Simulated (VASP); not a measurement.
# W3C in VASP: notebook

The runs below take W3C through single point, with PBE.

Everything below comes from runs of VASP 6.6.1. Logs are shortened: lines on timing, memory, paths and dates and some standing lists are left out, and cuts for length are marked.

## Step 1: The cell of the first run

The cell holds a slab with vacuum, 4 atoms: a = 2.757 Å, b = 2.757 Å, c = 19.856 Å, α = 90.00°, β = 90.00°, γ = 109.47°.

## Step 2: Single point, PBE

Contents of INCAR:

```
  PREC = Accurate
  ENCUT = 520
  EDIFF = 1E-6
  ISMEAR = 0
  SIGMA = 0.1
  LREAL = F
  LASPH = T
  NELM = 80
  ALGO = Normal
  ISIF = 2
  LWAVE = F
  LCHARG = F
  LDIPOL = T
  IDIPOL = 3
  DIPOL = 0.5 0.5 0.363
  GGA = PE
  NBANDS = 31
```

Contents of KPOINTS:

```
regular mesh
0
Gamma
  10 10 1
```

Contents of POSCAR:

```
W3C
1.0
    2.7571643597      0.0000000000      0.0000000000
   -0.9190547866      2.5994794874      0.0000000000
    0.0000000000      0.0000000000     19.8562161029
W C
3 1
Direct
    0.5000000000      0.5000000000      0.2014482507
    0.0000000000      0.0000000000      0.3111437107
    0.5000000000      0.5000000000      0.4208362792
    0.5000000000      0.5000000000      0.5190554467
```

Potentials or basis: VASP PAW PBE potentials, release 64 (W_sv, C).

Run with:

```sh
> cat potpaw_PBE.64/W_sv/POTCAR potpaw_PBE.64/C/POTCAR > POTCAR
> mpirun -np 1 vasp_std > vasp.out
```

OUTCAR:

```text
PREC = Accurate
   ENCUT = 520
   EDIFF = 1E-6
   ISMEAR = 0
   LREAL = F
   LASPH = T
   NELM = 80
   ISIF = 2
   GGA = PE

 ion  position               nearest neighbor table
   1  0.500  0.500  0.201-   2 2.70   2 2.70   2 3.13   2 3.13
   2  0.000  0.000  0.311-   3 2.70   3 2.70   1 2.70   1 2.70   3 3.13   3 3.13   1 3.13   1 3.13

   3  0.500  0.500  0.421-   4 1.95   2 2.70   2 2.70   2 3.13   2 3.13
   4  0.500  0.500  0.519-   3 1.95

  LATTYP: Found a base centered orthorhombic cell.
 ALAT       =     3.1836991705
 B/A-ratio  =     1.4142135624
 C/A-ratio  =     6.2368380427

  Lattice vectors:

 A1 = (   2.7571643597,   0.0000000000,   0.0000000000)
 A2 = (  -0.9190547866,   2.5994794874,   0.0000000000)
 A3 = (   0.0000000000,   0.0000000000,  19.8562161029)

Analysis of symmetry for initial positions (statically):
=====================================================================
 Subroutine PRICEL returns:
 Original cell was already a primitive cell.

 Routine SETGRP: Setting up the symmetry group for a
 base centered orthorhombic supercell.

 Subroutine GETGRP returns: Found  4 space group operations
 (whereof  4 operations were pure point group operations)
 out of a pool of  8 trial point group operations.

The static configuration has the point symmetry C_2v.

Analysis of symmetry for dynamics (positions and initial velocities):
=====================================================================
 Subroutine PRICEL returns:
 Original cell was already a primitive cell.

 Routine SETGRP: Setting up the symmetry group for a
 base centered orthorhombic supercell.

 Subroutine GETGRP returns: Found  4 space group operations
 (whereof  4 operations were pure point group operations)
 out of a pool of  8 trial point group operations.

The dynamic configuration has the point symmetry C_2v.

 Subroutine INISYM returns: Found  4 space group operations
 (whereof  4 operations are pure point group operations),
 and found     1 'primitive' translations

----------------------------------------------------------------------------------------

                                     Primitive cell

  volume of cell :     142.3133

  direct lattice vectors                    reciprocal lattice vectors
     2.757164360  0.000000000  0.000000000     0.362691472  0.128230800  0.000000000
    -0.919054787  2.599479487  0.000000000     0.000000000  0.384692399  0.000000000
     0.000000000  0.000000000 19.856216103     0.000000000  0.000000000  0.050362063

  length of vectors
     2.757164360  2.757164360 19.856216103     0.384692399  0.384692399  0.050362063

  position of ions in fractional coordinates (direct lattice)
     0.500000000  0.500000000  0.201448251
     0.000000000  0.000000000  0.311143711
     0.500000000  0.500000000  0.420836279
     0.500000000  0.500000000  0.519055447

  ion indices of the primitive-cell ions
   primitive index   ion index
                 1           1
                 2           2
                 3           3
                 4           4

----------------------------------------------------------------------------------------

 KPOINTS: regular mesh

Automatic generation of k-mesh.
 Grid dimensions read from file:
 generate k-points for:   10   10    1

 Generating k-lattice:

  Cartesian coordinates                     Fractional coordinates (reciprocal lattice)
     0.036269147  0.012823080  0.000000000     0.100000000 -0.000000000  0.000000000
     0.000000000  0.038469240  0.000000000     0.000000000  0.100000000  0.000000000
     0.000000000  0.000000000  0.050362063     0.000000000  0.000000000  1.000000000

  Length of vectors
     0.038469240  0.038469240  0.050362063

  Shift w.r.t. Gamma in fractional coordinates (k-lattice)
     0.000000000  0.000000000  0.000000000

 Subroutine IBZKPT returns following result:
 ===========================================

 Found     31 irreducible k-points:

 Following reciprocal coordinates:
            Coordinates               Weight
  0.000000  0.000000  0.000000      1.000000
  0.100000  0.000000  0.000000      4.000000
  0.200000  0.000000  0.000000      4.000000
  0.300000 -0.000000  0.000000      4.000000
  0.400000 -0.000000  0.000000      4.000000
  0.500000 -0.000000  0.000000      2.000000
[... 16 lines left out ...]
  0.300000  0.300000  0.000000      2.000000
  0.400000  0.300000  0.000000      4.000000
 [... further k-points ...]
   k-points           NKPTS =     31   k-points in BZ     NKDIM =     31   number of bands    NBANDS=     31
   number of dos      NEDOS =    301   number of ions     NIONS =      4
   total plane-waves  NPLWV =  86400
   dimension x,y,z NGX =    24 NGY =   24 NGZ =  150
   dimension x,y,z NGXF=    48 NGYF=   48 NGZF=  300
   ions per type =               3   1
   NGX,Y,Z   is equivalent  to a cutoff of  14.47, 14.47, 12.56 a.u.
   NGXF,Y,Z  is equivalent  to a cutoff of  28.94, 28.94, 25.12 a.u.
 SYSTEM =  unknown system
   PREC   = accura    normal or accurate (medium, high low for compatibility)
   ISTART =      0    job   : 0-new  1-cont  2-samecut
   ICHARG =      2    charge: 1-file 2-atom 10-const
   ISPIN  =      1    spin polarized calculation?
   LNONCOLLINEAR =      F non collinear calculations
   LSORBIT =      F    spin-orbit coupling
   LASPH  =      T    aspherical Exc in radial PAW
   ENCUT  =  520.0 eV  38.22 Ry    6.18 a.u.   5.13  5.13 36.92*2*pi/ulx,y,z
   NELM   =     80;   NELMIN=  2; NELMDL= -5     # of ELM steps
   EDIFF  = 0.1E-05   stopping-criterion for ELM
   LREAL  =      F    real-space projection
   EDIFFG = 0.1E-04   stopping-criterion for IOM
   NSW    =      0    number of steps for IOM
   IBRION =     -1    ionic relax: 0-MD 1-quasi-New 2-CG
   NFREE  =      0    steps in history (QN), initial steepest desc. (CG)
   ISIF   =      2    stress and relaxation
   ISYM   =      2    0-nonsym 1-usesym 2-fastsym
   POTIM  = 0.5000    time-step for ionic-motion
   TEBEG  =    0.0;   TEEND  =   0.0 temperature during run
   PSTRESS=    0.0 pullay stress
   NELECT =      46.0000    total number of electrons
   NUPDOWN=      -1.0000    fix difference up-down
   EMIN   =  10.00;   EMAX   =-10.00  energy-range for DOS
   EFERMI =   0.00;   METHOD = LEGACY
   ISMEAR =     0;   SIGMA  =   0.10  broadening in eV -4-tet -1-fermi 0-gaus
   EFERMI_NEDOS =   21; number of points for ismear=-14 and -15
   IALGO  =     38    algorithm
   IMIX   =      4    mixing-type and parameters
     AMIX     =   0.40;   BMIX     =  1.00
     AMIX_MAG =   1.60;   BMIX_MAG =  1.00
  volume/ion in A,a.u.               =      35.58       240.09
  Fermi-wavevector in a.u.,A,eV,Ry     =   1.123515  2.123136 17.174447  1.262286
  Thomas-Fermi vector in A             =   2.260182
   LORBIT       =      0    0 simple, 1 ext, 2 COOP (PROOUT), +10 PAW based schemes
   GGA     = PE    functional components
   LHFCALC =     F    Hartree Fock is set to
   AEXX    =    0.0000 exact exchange contribution
   IVDW    =     0    specifies the selected vdW correction
   LEPSILON=     F    determine dielectric tensor
   LRPA    =     F    only Hartree local field effects (RPA)
 non-spin polarized calculation
 Gauss-broadening in eV      SIGMA  =   0.10
  energy-cutoff  :      520.00
  volume of cell :      142.31
 maximum number of plane-waves:      3862
 NGX is ok and might be reduce to    24

 dipolmoment           0.000000      0.000000     -0.410482 electrons x Angstroem

 number of electron      45.9999999 magnetization

 dipolmoment           0.000000      0.000000      0.105169 electrons x Angstroem

 Free energy of the ion-electron system (eV)
  ---------------------------------------------------
  ext. energy  EPLUGINS =         0.00000000
  ---------------------------------------------------
  free energy    TOTEN  =       -41.40200512 eV

  energy without entropy =      -41.38848956  energy(sigma->0) =      -41.39524734

 E-fermi :   0.5311     XC(G=0):  -6.2931

 val. band max:        0.4967171518   @ k =  -0.4000   0.2000   0.0000
 cond. band min:       0.5651379609   @ k =   0.4000  -0.0000   0.0000
 fundamental gap:      0.0684208090
 Fermi energy:         0.5310714834

 k-point     1 :       0.0000    0.0000    0.0000
  band No.  band energies     occupation
      1     -73.6695      2.00000
      2     -73.4771      2.00000
      3     -73.3334      2.00000
      4     -38.3586      2.00000
      5     -37.7852      2.00000
      6     -37.6344      2.00000
[... 23 lines left out ...]
     30       2.9221      0.00000
     31       3.3994      0.00000

 k-point     2 :       0.1000    0.0000    0.0000
  band No.  band energies     occupation
      1     -73.6623      2.00000
      2     -73.4720      2.00000
      3     -73.3279      2.00000
      4     -38.3334      2.00000
      5     -37.8472      2.00000
      6     -37.6114      2.00000
[... 23 lines left out ...]
     30       2.9954      0.00000
     31       3.5662      0.00000

 k-point     3 :       0.2000    0.0000    0.0000
  band No.  band energies     occupation
      1     -73.6432      2.00000
      2     -73.4587      2.00000
      3     -73.3136      2.00000
      4     -38.2708      2.00000
      5     -38.0069      2.00000
      6     -37.6283      2.00000
[... 23 lines left out ...]
     30       2.9692      0.00000
     31       3.6846      0.00000

 k-point     4 :       0.3000   -0.0000    0.0000
  band No.  band energies     occupation
      1     -73.6195      2.00000
      2     -73.4425      2.00000
      3     -73.2958      2.00000
      4     -38.2472      2.00000
      5     -38.2010      2.00000
      6     -37.7710      2.00000
[... 23 lines left out ...]
     30       3.3045      0.00000
     31       3.7292      0.00000

 k-point     5 :       0.4000   -0.0000    0.0000
  band No.  band energies     occupation
      1     -73.6001      2.00000
      2     -73.4294      2.00000
      3     -73.2814      2.00000
      4     -38.4237      2.00000
      5     -38.2510      2.00000
      6     -37.9632      2.00000
[... 23 lines left out ...]
     30       3.9700      0.00000
     31       4.2974      0.00000
[... 542 lines left out ...]
     30       3.2298      0.00000
     31       3.9192      0.00000

 k-point    22 :      -0.2000    0.2000    0.0000
  band No.  band energies     occupation
      1     -73.6297      2.00000
      2     -73.4416      2.00000
      3     -73.2965      2.00000
      4     -38.2542      2.00000
      5     -37.8242      2.00000
      6     -37.7941      2.00000
[... 23 lines left out ...]
     30       3.2824      0.00000
     31       3.8191      0.00000

 k-point    23 :       0.3000    0.3000    0.0000
  band No.  band energies     occupation
      1     -73.5768      2.00000
      2     -73.4086      2.00000
      3     -73.2596      2.00000
      4     -38.2502      2.00000
      5     -38.1085      2.00000
      6     -38.0685      2.00000
[... 23 lines left out ...]
     30       3.9639      0.00000
     31       4.8943      0.00000

 k-point    24 :       0.4000    0.3000    0.0000
  band No.  band energies     occupation
      1     -73.5671      2.00000
      2     -73.3959      2.00000
      3     -73.2472      2.00000
      4     -38.3090      2.00000
      5     -38.1405      2.00000
      6     -38.1056      2.00000
[... 23 lines left out ...]
     30       4.3531      0.00000
     31       6.1097      0.00000

 [... further k-points ...]

------------------------ aborting loop because EDIFF is reached ----------------------------------------

 vacuum level on the upper side and lower side of the slab       (xc-potential included)         1.285        -1.299

  FORCE on cell =-STRESS in cart. coord.  units (eV):
  Direction    XX          YY          ZZ          XY          YZ          ZX
  --------------------------------------------------------------------------------------
  -------------------------------------------------------------------------------------
  Total       -1.1002601     -1.3750554      1.6998893     -0.3886193      0.0000000      0.0000000
  in kB      -12.3868361    -15.4805093     19.1375205     -4.3751145      0.0000000      0.0000000
  external PRESSURE =      -2.9099416 kB  Pullay stress =       0.0000000 kB

 VOLUME and BASIS-vectors are now :
 -----------------------------------------------------------------------------
  energy-cutoff  :      520.00
  volume of cell :      142.31
      direct lattice vectors                 reciprocal lattice vectors
     2.757164360  0.000000000  0.000000000     0.362691472  0.128230800  0.000000000
    -0.919054787  2.599479487  0.000000000     0.000000000  0.384692399  0.000000000
     0.000000000  0.000000000 19.856216103     0.000000000  0.000000000  0.050362063

 POSITION                                       TOTAL-FORCE (eV/Angst)
 -----------------------------------------------------------------------------------
      0.91905      1.29974      4.00000        -0.000000      0.000000      0.376544
      0.00000      0.00000      6.17814        -0.000000      0.000000     -1.491658
      0.91905      1.29974      8.35622        -0.000000      0.000000      1.052176
      0.91905      1.29974     10.30648         0.000000      0.000000      0.062938
 -----------------------------------------------------------------------------------
    total drift:                               -0.000000     -0.000000      0.000249

  FREE ENERGIE OF THE ION-ELECTRON SYSTEM (eV)
  ---------------------------------------------------
  free  energy   TOTEN  =       -41.4020051247 eV

  energy  without entropy=      -41.3884895637  energy(sigma->0) =      -41.39524734

 vacuum level on the upper side and lower side of the slab         7.797         5.053
```

Run time: 4.5 min. Hardware: 1 thread of Intel Xeon 6975P-C (Granite Rapids), shared host; peak memory 0.34 GiB.

What came out:

- Free energy: -41.4020 eV
- Largest force: 1.492 eV/Å
- Band gap on the k mesh: zero (bands 23 and 24 overlap by 1.80 eV)

Forces in eV/Å, atoms in the order of the input:
```
W    0.000  0.000  0.377
W    0.000  0.000 -1.492
W    0.000  0.000  1.052
C    0.000  0.000  0.063
```

Levels at points of the mesh, in eV from the Fermi level:
```tsv
k point	band 20	band 21	band 22	band 23	band 24	band 25	band 26	band 27
(0.00, 0.00, 0.00)	-1.37	-1.27	-0.83	-0.69	0.70	1.11	1.40	1.63
(0.50, 0.00, 0.00)	-1.75	-1.74	0.32	0.63	0.91	1.75	2.14	2.70
(0.50, 0.50, 0.00)	-1.90	-1.01	-0.42	1.14	1.25	1.31	2.32	3.54
```

Caveat: spin-orbit coupling is left out, which moves the levels of the heavy elements.

## Step 3: Single point, PBE

Contents of INCAR:

```
PREC = Accurate
ENCUT = 520
EDIFF = 1E-6
ISMEAR = 0
SIGMA = 0.1
LREAL = False
LASPH = True
NELM = 60
ALGO = Normal
ISIF = 2
LWAVE = False
LCHARG = False
LDIPOL = True
IDIPOL = 3
DIPOL = 0.5 0.5 0.354
GGA = PE
NBANDS = 31
```

KPOINTS is that of step 2.

POSCAR, as its differences from that of step 2:

```diff
@@ -11,2 +11,2 @@
     0.5000000000      0.5000000000      0.4208362792
-    0.5000000000      0.5000000000      0.5190554467
+    1.0000000000      1.0000000000      0.4811420665
```

Potentials or basis: VASP PAW PBE potentials, release 64 (W_sv, C).

Run with:

```sh
> cat potpaw_PBE.64/W_sv/POTCAR potpaw_PBE.64/C/POTCAR > POTCAR
> mpirun -np 1 vasp_std > vasp.out
```

Wall time 5.4 min (1 thread of Intel Xeon 6975P-C (Granite Rapids), shared host); peak memory 0.34 GiB.

Results (log left out):

```
Free energy            : -43.3549 eV
Largest force          : 1.582 eV/Å
Band gap on the k mesh : zero (bands 23 and 24 overlap by 1.55 eV)
```

Forces on the atoms (eV/Å):
```
W    0.000  0.000 -0.003
W    0.000  0.000 -1.582
W    0.000  0.000  1.517
C    0.000  0.000  0.068
```

Levels at points of the mesh, in eV from the Fermi level:
```
           k point  band 21  band 22  band 23  band 24  band 25  band 26
(0.00, 0.00, 0.00)    -1.48    -1.24    -0.42     0.11     0.22     1.65
(0.50, 0.00, 0.00)    -1.28    -0.18     0.59     1.16     1.52     1.86
(0.50, 0.50, 0.00)    -2.04     0.58     1.05     1.28     1.57     3.48
```

Caveat: spin-orbit coupling is left out, which moves the levels of the heavy elements.

The gap in the log of VASP goes by the Fermi energy; the results here count the filled bands.